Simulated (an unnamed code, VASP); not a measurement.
## One calculation of ZnGe3, two programs

```xyz
4
Lattice="4.2892 0.0238 -0.0311 0.0238 4.2856 -0.0045 -0.0311 -0.0045 4.3100" Properties=species:S:1:pos:R:3 pbc="T T T"
Zn    0.0188    0.0042    0.0351
Ge    4.2532    2.1394    2.1468
Ge    2.1345    4.2823    2.1614
Ge    2.1861    2.1776   -0.0144
```

Alike in both runs: task single point; functional PBE; k mesh 4 × 4 × 4; occupations gaussian, width 0.1 eV; no spin polarisation.

|  | VASP | unnamed code |
| --- | --- | --- |
| version | VASP 6.6.1 | unnamed code |
| potentials or method | VASP PAW PBE potentials, release 64 (Zn, Ge_d), cutoff 520 eV | plane waves, PAW |
| valence electrons in the cell | 54 | 54 |

|  | VASP | unnamed code | unnamed code less VASP |
| --- | --- | --- | --- |
| pressure (GPa) | -4.0 | -4.1 | -0.10 |
| traceless stress, the component that is largest in VASP (GPa) | 0.58 | 0.58 | -0.001 |
| rms of the force components (eV/Å) | 0.012 | 0.012 | 0.0000 |

Atom by atom the forces differ by 0.001 eV/Å (rms over components). The unnamed code's warnings: stress scf threshold loose.

The k mesh is coarse, so the values compare programs but aren't converged.
